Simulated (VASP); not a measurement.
# C in VASP: single point with PBEsol+D4

Aim: the single point of C with PBEsol+D4.

All numbers are computed with VASP 6.6.1; they aren't measurements. Logs are shortened: lines on timing, memory, paths and dates and some standing lists are left out, and cuts for length are marked.

### Step 1. The cell of the first run

The cell holds a sheet with vacuum, 2 atoms: a = 2.457 Å, b = 2.457 Å, c = 23.800 Å, α = 90.00°, β = 90.00°, γ = 120.00°.

### Step 2. Single point, PBEsol+D4

Input file INCAR:

```
PREC = Accurate
ENCUT = 520
EDIFF = 1E-6
ISMEAR = 0
SIGMA = 0.03
LREAL = F
LASPH = T
NELM = 120
ALGO = Normal
ISIF = 2
LWAVE = F
LCHARG = T
LDIPOL = T
IDIPOL = 3
DIPOL = 0.5 0.5 0.294
GGA = PS
IVDW = 13
LELF = T
LVHAR = T
LVACPOTAV = T
NBANDS = 11
GGA_COMPAT = F
NELMDL = -8
```

Input file KPOINTS:

```
Automatic mesh
0
Gamma
  18 18 1
```

Input file POSCAR:

```
C
1.0
    2.4568680524      0.0000000000      0.0000000000
   -1.2284340262      2.1277101471      0.0000000000
    0.0000000000      0.0000000000     23.8000000000
C
2
Direct
    0.3333333333      0.6666666667      0.2941176471
    0.6666666667      0.3333333333      0.2941176471
```

Potentials or basis: VASP PAW PBE potentials, release 64 (C).

Run with:

```console
$ cat potpaw_PBE.64/C/POTCAR > POTCAR
$ mpirun -np 1 vasp_std > vasp.out
```

OUTCAR:

```text
PREC = Accurate
   ENCUT = 520
   EDIFF = 1E-6
   ISMEAR = 0
   LREAL = F
   LASPH = T
   NELM = 120
   ISIF = 2
   GGA = PS
   IVDW = 13
   NELMDL = -8

 ion  position               nearest neighbor table
   1  0.333  0.667  0.294-   2 1.42   2 1.42   2 1.42
   2  0.667  0.333  0.294-   1 1.42   1 1.42   1 1.42

  LATTYP: Found a hexagonal cell.
 ALAT       =     2.4568680524
 C/A-ratio  =     9.6871299119

  Lattice vectors:

 A1 = (   2.4568680524,   0.0000000000,   0.0000000000)
 A2 = (  -1.2284340262,   2.1277101471,   0.0000000000)
 A3 = (   0.0000000000,   0.0000000000,  23.8000000000)

Analysis of symmetry for initial positions (statically):
=====================================================================
 Subroutine PRICEL returns:
 Original cell was already a primitive cell.

 Routine SETGRP: Setting up the symmetry group for a
 hexagonal supercell.

 Subroutine GETGRP returns: Found 24 space group operations
 (whereof 12 operations were pure point group operations)
 out of a pool of 24 trial point group operations.

The static configuration has the point symmetry C_6v.
 The point group associated with its full space group is D_6h.

Analysis of symmetry for dynamics (positions and initial velocities):
=====================================================================
 Subroutine PRICEL returns:
 Original cell was already a primitive cell.

 Routine SETGRP: Setting up the symmetry group for a
 hexagonal supercell.

 Subroutine GETGRP returns: Found 24 space group operations
 (whereof 12 operations were pure point group operations)
 out of a pool of 24 trial point group operations.

The dynamic configuration has the point symmetry C_6v.
 The point group associated with its full space group is D_6h.

 Subroutine INISYM returns: Found 24 space group operations
 (whereof 12 operations are pure point group operations),
 and found     1 'primitive' translations

----------------------------------------------------------------------------------------

                                     Primitive cell

  volume of cell :     124.4146

  direct lattice vectors                    reciprocal lattice vectors
     2.456868052  0.000000000  0.000000000     0.407022265  0.234994414  0.000000000
    -1.228434026  2.127710147  0.000000000     0.000000000  0.469988829  0.000000000
     0.000000000  0.000000000 23.800000000     0.000000000  0.000000000  0.042016807

  length of vectors
     2.456868052  2.456868052 23.800000000     0.469988829  0.469988829  0.042016807

  position of ions in fractional coordinates (direct lattice)
     0.333333333  0.666666667  0.294117647
     0.666666667  0.333333333  0.294117647

[... 92 lines left out ...]
   EFERMI_NEDOS =   21; number of points for ismear=-14 and -15
   IALGO  =     38    algorithm
   IMIX   =      4    mixing-type and parameters
     AMIX     =   0.40;   BMIX     =  1.00
     AMIX_MAG =   1.60;   BMIX_MAG =  1.00
  volume/ion in A,a.u.               =      62.21       419.80
  Fermi-wavevector in a.u.,A,eV,Ry     =   0.655865  1.239405  5.852666  0.430159
  Thomas-Fermi vector in A             =   1.726876
   LORBIT       =      0    0 simple, 1 ext, 2 COOP (PROOUT), +10 PAW based schemes
   GGA     = PS    functional components
   LHFCALC =     F    Hartree Fock is set to
   AEXX    =    0.0000 exact exchange contribution
   IVDW    =    13    specifies the selected vdW correction
   LEPSILON=     F    determine dielectric tensor
   LRPA    =     F    only Hartree local field effects (RPA)
 non-spin polarized calculation
 Gauss-broadening in eV      SIGMA  =   0.03
  energy-cutoff  :      520.00
  volume of cell :      124.41
 maximum number of plane-waves:      3401
   NGX =  9   NGY =  9   NGZ = 89

 dipolmoment           0.000000      0.000000     -0.000000 electrons x Angstroem

 number of electron       7.9999997 magnetization

 dipolmoment           0.000000      0.000000      0.000002 electrons x Angstroem

 Free energy of the ion-electron system (eV)
  ---------------------------------------------------
  ext. energy  EPLUGINS =         0.00000000
  ---------------------------------------------------
  free energy    TOTEN  =       -19.28181873 eV

  energy without entropy =      -19.28160977  energy(sigma->0) =      -19.28171425

 E-fermi :  -3.0271     XC(G=0):  -1.8297

 val. band max:       -3.0271371605   @ k =   0.3333   0.3333   0.0000
 cond. band min:      -3.0271371553   @ k =   0.3333   0.3333   0.0000
 fundamental gap:      0.0000000052
 Fermi energy:        -3.0271371580

 k-point     1 :       0.0000    0.0000    0.0000
  band No.  band energies     occupation
      1     -22.6006      2.00000
      2     -10.7510      2.00000
      3      -6.0290      2.00000
      4      -6.0290      2.00000
      5       0.3424      0.00000
      6       1.1180      0.00000
      7       1.3455      0.00000
      8       1.9500      0.00000
      9       2.2839      0.00000
     10       3.4053      0.00000
     11       3.8363      0.00000
[... 309 lines left out ...]
 k-point    24 :       0.3889    0.1111    0.0000
  band No.  band energies     occupation
      1     -17.8697      2.00000
      2     -15.2619      2.00000
      3     -10.2910      2.00000
      4      -5.5906      2.00000
      5      -0.8928      0.00000
      6       5.7004      0.00000
      7       6.9598      0.00000
      8       7.7641      0.00000
      9       8.2035      0.00000
     10       8.6877      0.00000
     11       9.0828      0.00000

 [... further k-points ...]

------------------------ aborting loop because EDIFF is reached ----------------------------------------

  DFT-D4 for vdW energy calculation

  Edisp (eV):   -0.09775

  FORCE on cell =-STRESS in cart. coord.  units (eV):
  Direction    XX          YY          ZZ          XY          YZ          ZX
  --------------------------------------------------------------------------------------
  -------------------------------------------------------------------------------------
  Total       0.12327     0.12327    -0.01069     0.00000     0.00000    -0.00000
  in kB       1.58739     1.58739    -0.13760     0.00000     0.00000    -0.00000
  external pressure =        1.01 kB  Pullay stress =        0.00 kB

 VOLUME and BASIS-vectors are now :
 -----------------------------------------------------------------------------
  energy-cutoff  :      520.00
  volume of cell :      124.41
      direct lattice vectors                 reciprocal lattice vectors
     2.456868052  0.000000000  0.000000000     0.407022265  0.234994414  0.000000000
    -1.228434026  2.127710147  0.000000000     0.000000000  0.469988829  0.000000000
     0.000000000  0.000000000 23.800000000     0.000000000  0.000000000  0.042016807

 POSITION                                       TOTAL-FORCE (eV/Angst)
 -----------------------------------------------------------------------------------
     -0.00000      1.41847      7.00000         0.000000      0.000000     -0.000000
      1.22843      0.70924      7.00000         0.000000     -0.000000      0.000000
 -----------------------------------------------------------------------------------
    total drift:                                0.000000      0.000000      0.000019

  FREE ENERGIE OF THE ION-ELECTRON SYSTEM (eV)
  ---------------------------------------------------
  free  energy   TOTEN  =       -19.3795653892 eV

  energy  without entropy=      -19.3793564301  energy(sigma->0) =      -19.37946091

 vacuum level on the upper side and lower side of the slab         1.272         1.272
```

OSZICAR:

```text
N       E                     dE             d eps       ncg     rms          rms(c)
DAV:   1     0.514060126331E+02    0.51406E+02   -0.32400E+03   846   0.515E+02
[... 14 lines left out ...]
DAV:  16    -0.192810532806E+02   -0.31717E-03   -0.23968E-05  1064   0.238E-02    0.784E-03
DAV:  17    -0.192816331963E+02   -0.57992E-03   -0.72272E-05   933   0.291E-02    0.733E-03
DAV:  18    -0.192817819231E+02   -0.14873E-03   -0.10101E-05   944   0.107E-02    0.264E-03
DAV:  19    -0.192818026529E+02   -0.20730E-04   -0.12778E-06   970   0.447E-03    0.203E-03
DAV:  20    -0.192818162258E+02   -0.13573E-04   -0.22040E-07   948   0.200E-03    0.237E-04
DAV:  21    -0.192818177470E+02   -0.15213E-05   -0.63277E-09  1020   0.392E-04    0.182E-04
DAV:  22    -0.192818187294E+02   -0.98238E-06   -0.10750E-08   904   0.313E-04
   1 F= -.19379565E+02 E0= -.19379461E+02  d E =-.208959E-03
```

Wall time 62 s (1 thread of Intel Xeon (Emerald Rapids), shared host); peak memory 0.23 GiB.

What came out:

| Item | Value |
| --- | --- |
| Free energy | -19.3796 eV |
| Band gap on the k mesh | zero (filled and empty bands touch) |
| Dispersion energy per atom | -0.049 eV |

Caveat: the PAW data sets were made with another functional, which shifts forces and pressure a little.
